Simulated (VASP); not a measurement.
# Te (P3_121) in VASP: notebook

The runs below take Te through single point, with PBEsol.

All numbers are computed with VASP 6.6.1; they aren't measurements. Logs are shortened: lines on timing, memory, paths and dates and some standing lists are left out, and cuts for length are marked.

## Step 1: The cell of the first run

It takes space group P3_121 (No. 152, trigonal). Conventional cell: a = 4.454 Å, b = 4.454 Å, c = 5.924 Å, α = 90.00°, β = 90.00°, γ = 120.00°. Te (site symmetry 2) has 6 Te at 2.86 to 3.47 Å within 3.8 Å.

## Step 2: Single point, PBEsol

INCAR

```
PREC = Accurate
ENCUT = 500
EDIFF = 1E-6
ISMEAR = -1
SIGMA = 0.02
LREAL = F
LASPH = T
NELM = 120
ALGO = Normal
ISIF = 2
LWAVE = F
LCHARG = F
GGA = PS
NBANDS = 16
GGA_COMPAT = F
```

KPOINTS

```
regular mesh
0
Gamma
  11 11 8
```

POSCAR

```
Te
1.0
    4.4540000000      0.0000000000      0.0000000000
   -2.2270000000      3.8572771485      0.0000000000
    0.0000000000      0.0000000000      5.9240000000
Te
3
Direct
    0.7310000000      0.7310000000      0.0000000000
    0.0000000000      0.2690000000      0.6666666667
    0.2690000000      0.0000000000      0.3333333333
```

Potentials or basis: VASP PAW PBE potentials, release 64 (Te).

Launch:

```
> cat potpaw_PBE.64/Te/POTCAR > POTCAR
> mpirun -np 1 vasp_std > vasp.out
```

OUTCAR:

```text
PREC = Accurate
   ENCUT = 500
   EDIFF = 1E-6
   ISMEAR = -1
   LREAL = F
   LASPH = T
   NELM = 120
   ISIF = 2
   GGA = PS

 ion  position               nearest neighbor table
   1  0.731  0.731  0.000-   3 2.86   2 2.86   3 3.47   2 3.47   2 3.47   3 3.47
   2  0.000  0.269  0.667-   1 2.86   3 2.86   1 3.47   1 3.47   3 3.47   3 3.47
   3  0.269  0.000  0.333-   1 2.86   2 2.86   1 3.47   1 3.47   2 3.47   2 3.47

  LATTYP: Found a hexagonal cell.
 ALAT       =     4.4540000000
 C/A-ratio  =     1.3300404131

  Lattice vectors:

 A1 = (   4.4540000000,   0.0000000000,   0.0000000000)
 A2 = (  -2.2270000000,   3.8572771485,   0.0000000000)
 A3 = (   0.0000000000,   0.0000000000,   5.9240000000)

Analysis of symmetry for initial positions (statically):
=====================================================================
 Subroutine PRICEL returns:
 Original cell was already a primitive cell.

 Routine SETGRP: Setting up the symmetry group for a
 hexagonal supercell.

 Subroutine GETGRP returns: Found  6 space group operations
 (whereof  2 operations were pure point group operations)
 out of a pool of 24 trial point group operations.

The static configuration has the point symmetry C_2 .
 The point group associated with its full space group is D_3 .

Analysis of symmetry for dynamics (positions and initial velocities):
=====================================================================
 Subroutine PRICEL returns:
 Original cell was already a primitive cell.

 Routine SETGRP: Setting up the symmetry group for a
 hexagonal supercell.

 Subroutine GETGRP returns: Found  6 space group operations
 (whereof  2 operations were pure point group operations)
 out of a pool of 24 trial point group operations.

The dynamic configuration has the point symmetry C_2 .
 The point group associated with its full space group is D_3 .

 Subroutine INISYM returns: Found  6 space group operations
 (whereof  2 operations are pure point group operations),
 and found     1 'primitive' translations

----------------------------------------------------------------------------------------

                                     Primitive cell

  volume of cell :     101.7762

  direct lattice vectors                    reciprocal lattice vectors
     4.454000000  0.000000000  0.000000000     0.224517288  0.129625117  0.000000000
    -2.227000000  3.857277149  0.000000000     0.000000000  0.259250233  0.000000000
     0.000000000  0.000000000  5.924000000     0.000000000  0.000000000  0.168804862

  length of vectors
     4.454000000  4.454000000  5.924000000     0.259250233  0.259250233  0.168804862

  position of ions in fractional coordinates (direct lattice)
     0.731000000  0.731000000  0.000000000
     0.000000000  0.269000000  0.666666667
     0.269000000  0.000000000  0.333333333

  ion indices of the primitive-cell ions
   primitive index   ion index
                 1           1
                 2           2
                 3           3

----------------------------------------------------------------------------------------

 KPOINTS: regular mesh

Automatic generation of k-mesh.
 Grid dimensions read from file:
 generate k-points for:   11   11    8

 Generating k-lattice:

  Cartesian coordinates                     Fractional coordinates (reciprocal lattice)
     0.020410663  0.011784102  0.000000000     0.090909091  0.000000000  0.000000000
     0.000000000  0.023568203  0.000000000     0.000000000  0.090909091  0.000000000
     0.000000000  0.000000000  0.021100608     0.000000000  0.000000000  0.125000000

  Length of vectors
     0.023568203  0.023568203  0.021100608

  Shift w.r.t. Gamma in fractional coordinates (k-lattice)
     0.000000000  0.000000000  0.000000000

 Subroutine IBZKPT returns following result:
 ===========================================

 Found    110 irreducible k-points:

 Following reciprocal coordinates:
            Coordinates               Weight
  0.000000  0.000000  0.000000      1.000000
  0.090909  0.000000  0.000000      6.000000
  0.181818  0.000000  0.000000      6.000000
  0.272727  0.000000  0.000000      6.000000
  0.363636  0.000000  0.000000      6.000000
  0.454545  0.000000  0.000000      6.000000
[... 16 lines left out ...]
  0.000000  0.272727  0.125000      6.000000
  0.363636  0.000000  0.125000      6.000000
 [... further k-points ...]
   k-points           NKPTS =    110   k-points in BZ     NKDIM =    110   number of bands    NBANDS=     16
   number of dos      NEDOS =    301   number of ions     NIONS =      3
   total plane-waves  NPLWV =  49152
   dimension x,y,z NGX =    32 NGY =   32 NGZ =   48
   dimension x,y,z NGXF=    64 NGYF=   64 NGZF=   96
   ions per type =               3
   NGX,Y,Z   is equivalent  to a cutoff of  11.94, 11.94, 13.47 a.u.
   NGXF,Y,Z  is equivalent  to a cutoff of  23.89, 23.89, 26.94 a.u.
 SYSTEM =  unknown system
   PREC   = accura    normal or accurate (medium, high low for compatibility)
   ISTART =      0    job   : 0-new  1-cont  2-samecut
   ICHARG =      2    charge: 1-file 2-atom 10-const
   ISPIN  =      1    spin polarized calculation?
   LNONCOLLINEAR =      F non collinear calculations
   LSORBIT =      F    spin-orbit coupling
   LASPH  =      T    aspherical Exc in radial PAW
   ENCUT  =  500.0 eV  36.75 Ry    6.06 a.u.   8.12  8.12 10.80*2*pi/ulx,y,z
   NELM   =    120;   NELMIN=  2; NELMDL= -5     # of ELM steps
   EDIFF  = 0.1E-05   stopping-criterion for ELM
   LREAL  =      F    real-space projection
   EDIFFG = 0.1E-04   stopping-criterion for IOM
   NSW    =      0    number of steps for IOM
   IBRION =     -1    ionic relax: 0-MD 1-quasi-New 2-CG
   NFREE  =      0    steps in history (QN), initial steepest desc. (CG)
   ISIF   =      2    stress and relaxation
   ISYM   =      2    0-nonsym 1-usesym 2-fastsym
   POTIM  = 0.5000    time-step for ionic-motion
   TEBEG  =    0.0;   TEEND  =   0.0 temperature during run
   PSTRESS=    0.0 pullay stress
   NELECT =      18.0000    total number of electrons
   NUPDOWN=      -1.0000    fix difference up-down
   EMIN   =  10.00;   EMAX   =-10.00  energy-range for DOS
   EFERMI =   0.00;   METHOD = LEGACY
   ISMEAR =    -1;   SIGMA  =   0.02  broadening in eV -4-tet -1-fermi 0-gaus
   EFERMI_NEDOS =   21; number of points for ismear=-14 and -15
   IALGO  =     38    algorithm
   IMIX   =      4    mixing-type and parameters
     AMIX     =   0.40;   BMIX     =  1.00
     AMIX_MAG =   1.60;   BMIX_MAG =  1.00
  volume/ion in A,a.u.               =      33.93       228.94
  Fermi-wavevector in a.u.,A,eV,Ry     =   0.918933  1.736531 11.489263  0.844437
  Thomas-Fermi vector in A             =   2.044070
   LORBIT       =      0    0 simple, 1 ext, 2 COOP (PROOUT), +10 PAW based schemes
   GGA     = PS    functional components
   LHFCALC =     F    Hartree Fock is set to
   AEXX    =    0.0000 exact exchange contribution
   IVDW    =     0    specifies the selected vdW correction
   LEPSILON=     F    determine dielectric tensor
   LRPA    =     F    only Hartree local field effects (RPA)
 non-spin polarized calculation
  energy-cutoff  :      500.00
  volume of cell :      101.78
 maximum number of plane-waves:      2614
   NGX = 17   NGY = 17   NGZ = 21

 number of electron      18.0000001 magnetization

 Free energy of the ion-electron system (eV)
  ---------------------------------------------------
  ext. energy  EPLUGINS =         0.00000000
  ---------------------------------------------------
  free energy    TOTEN  =       -10.54770622 eV

  energy without entropy =      -10.54770601  energy(sigma->0) =      -10.54770611

 E-fermi :   6.0305     XC(G=0):  -9.2288

 val. band max:        5.8270679510   @ k =   0.3636   0.2727   0.5000
 cond. band min:       6.2382885874   @ k =   0.3636   0.2727   0.5000
 fundamental gap:      0.4112206364
 Fermi energy:         6.0305325428

 k-point     1 :       0.0000    0.0000    0.0000
  band No.  band energies     occupation
      1      -7.8186      2.00000
      2      -4.5122      2.00000
      3      -4.5122      2.00000
      4       2.7554      2.00000
      5       3.0658      2.00000
      6       3.0658      2.00000
[... 8 lines left out ...]
     15      11.6530      0.00000
     16      12.0528      0.00000

 k-point     2 :       0.0909    0.0000    0.0000
  band No.  band energies     occupation
      1      -7.7623      2.00000
      2      -4.5277      2.00000
      3      -4.4966      2.00000
      4       2.2862      2.00000
      5       2.7391      2.00000
      6       2.9393      2.00000
[... 8 lines left out ...]
     15      11.8013      0.00000
     16      12.0656      0.00000

 k-point     3 :       0.1818    0.0000    0.0000
  band No.  band energies     occupation
      1      -7.5979      2.00000
      2      -4.5939      2.00000
      3      -4.4524      2.00000
      4       1.5821      2.00000
      5       2.2594      2.00000
      6       2.6487      2.00000
[... 8 lines left out ...]
     15      11.9174      0.00000
     16      12.4306      0.00000

 k-point     4 :       0.2727    0.0000    0.0000
  band No.  band energies     occupation
      1      -7.3433      2.00000
      2      -4.7495      2.00000
      3      -4.3892      2.00000
      4       1.1059      2.00000
      5       1.8274      2.00000
      6       2.3558      2.00000
[... 8 lines left out ...]
     15      12.3292      0.00000
     16      13.1330      0.00000

 k-point     5 :       0.3636    0.0000    0.0000
  band No.  band energies     occupation
      1      -7.0415      2.00000
      2      -4.9942      2.00000
      3      -4.3260      2.00000
      4       0.9326      2.00000
      5       1.5214      2.00000
      6       2.1542      2.00000
[... 8 lines left out ...]
     15      13.1121      0.00000
     16      13.9163      0.00000

 k-point     6 :       0.4545    0.0000    0.0000
  band No.  band energies     occupation
      1      -6.7995      2.00000
      2      -5.2189      2.00000
      3      -4.2861      2.00000
      4       0.9471      2.00000
      5       1.3970      2.00000
      6       2.1327      2.00000
[... 8 lines left out ...]
     15      14.1607      0.00000
     16      14.5658      0.00000

 k-point     7 :       0.0909    0.0909    0.0000
  band No.  band energies     occupation
      1      -7.6518      2.00000
      2      -4.5611      2.00000
      3      -4.4745      2.00000
      4       1.8142      2.00000
      5       2.1759      2.00000
      6       2.9768      2.00000
[... 8 lines left out ...]
     15      12.0349      0.00000
     16      12.2138      0.00000

 k-point     8 :       0.1818    0.0909    0.0000
  band No.  band energies     occupation
      1      -7.4416      2.00000
      2      -4.6568      2.00000
      3      -4.4395      2.00000
      4       1.3051      2.00000
      5       1.7327      2.00000
      6       2.7607      2.00000
[... 8 lines left out ...]
     15      12.4256      0.00000
     16      12.6400      0.00000

 k-point     9 :       0.2727    0.0909    0.0000
  band No.  band energies     occupation
      1      -7.1595      2.00000
      2      -4.8496      2.00000
      3      -4.3960      2.00000
      4       1.0116      2.00000
      5       1.4755      2.00000
      6       2.4298      2.00000
[... 8 lines left out ...]
     15      13.1455      0.00000
     16      13.2981      0.00000
[... 172 lines left out ...]
 k-point    19 :       0.0000    0.0909    0.1250
  band No.  band energies     occupation
      1      -7.7059      2.00000
      2      -5.1990      2.00000
      3      -3.8162      2.00000
      4       2.3626      2.00000
      5       2.4873      2.00000
      6       3.0287      2.00000
[... 8 lines left out ...]
     15      11.6778      0.00000
     16      11.9581      0.00000

 k-point    20 :       0.1818    0.0000    0.1250
  band No.  band energies     occupation
      1      -7.5446      2.00000
      2      -5.1285      2.00000
      3      -3.9483      2.00000
      4       1.6736      2.00000
      5       2.4574      2.00000
      6       2.7182      2.00000
[... 8 lines left out ...]
     15      11.6770      0.00000
     16      12.0083      0.00000

 k-point    21 :       0.0000    0.1818    0.1250
  band No.  band energies     occupation
      1      -7.5418      2.00000
      2      -5.1729      2.00000
      3      -3.8728      2.00000
      4       1.6134      2.00000
      5       2.0037      2.00000
      6       2.7024      2.00000
[... 8 lines left out ...]
     15      12.0933      0.00000
     16      12.5580      0.00000

 k-point    22 :       0.2727    0.0000    0.1250
  band No.  band energies     occupation
      1      -7.2959      2.00000
      2      -5.0514      2.00000
      3      -4.1627      2.00000
      4       1.3307      2.00000
      5       2.0579      2.00000
      6       2.4505      2.00000
[... 8 lines left out ...]
     15      12.1937      0.00000
     16      12.3184      0.00000

 k-point    23 :       0.0000    0.2727    0.1250
  band No.  band energies     occupation
      1      -7.2867      2.00000
      2      -5.1845      2.00000
      3      -3.9589      2.00000
      4       1.0076      2.00000
      5       1.5947      2.00000
      6       2.4057      2.00000
[... 8 lines left out ...]
     15      12.5871      0.00000
     16      13.3072      0.00000

 k-point    24 :       0.3636    0.0000    0.1250
  band No.  band energies     occupation
      1      -7.0029      2.00000
      2      -5.0700      2.00000
      3      -4.3445      2.00000
      4       1.1860      2.00000
      5       1.6600      2.00000
      6       2.3590      2.00000
[... 8 lines left out ...]
     15      12.8747      0.00000
     16      13.0536      0.00000

 [... further k-points ...]
[... 5 lines left out ...]
  --------------------------------------------------------------------------------------
  -------------------------------------------------------------------------------------
  Total       -0.6271327     -0.6271327     -0.4172811     -0.0000000      0.0000000     -0.0000000
  in kB       -9.8724262     -9.8724262     -6.5689087     -0.0000000      0.0000000     -0.0000000
  external PRESSURE =      -8.7712537 kB  Pullay stress =       0.0000000 kB

 VOLUME and BASIS-vectors are now :
 -----------------------------------------------------------------------------
  energy-cutoff  :      500.00
  volume of cell :      101.78
      direct lattice vectors                 reciprocal lattice vectors
     4.454000000  0.000000000  0.000000000     0.224517288  0.129625117  0.000000000
    -2.227000000  3.857277149  0.000000000     0.000000000  0.259250233  0.000000000
     0.000000000  0.000000000  5.924000000     0.000000000  0.000000000  0.168804862

 POSITION                                       TOTAL-FORCE (eV/Angst)
 -----------------------------------------------------------------------------------
      1.62794      2.81967      0.00000        -0.064532     -0.111773      0.000000
     -0.59906      1.03761      3.94933        -0.064532      0.111773      0.000000
      1.19813      0.00000      1.97467         0.129064      0.000000     -0.000000
 -----------------------------------------------------------------------------------
    total drift:                                0.000000     -0.000000      0.000000

  FREE ENERGIE OF THE ION-ELECTRON SYSTEM (eV)
  ---------------------------------------------------
  free  energy   TOTEN  =       -10.5477062222 eV

  energy  without entropy=      -10.5477060052  energy(sigma->0) =      -10.54770611
```

Run time: 2.2 min. Hardware: 1 thread of Intel Xeon 8481C, shared host; peak memory 0.29 GiB.

Results:

- Free energy: -10.5477 eV
- Pressure: -0.9 GPa
- Largest force: 0.129 eV/Å
- Band gap on the k mesh: 0.41 eV

Forces in eV/Å, atoms in the order of the input:
```
Te  -0.065 -0.112  0.000
Te  -0.065  0.112  0.000
Te   0.129  0.000  0.000
```

Stress tensor (GPa, compression positive):
```
-0.99  0.00  0.00
 0.00 -0.99  0.00
 0.00  0.00 -0.66
```

Caveat: the PAW data sets were made with another functional, which shifts forces and pressure a little; spin-orbit coupling is left out, which moves the levels of the heavy elements. Expect the measured gap to be larger: semilocal functionals such as PBEsol lack the derivative discontinuity.

[end of part 1 of 2]
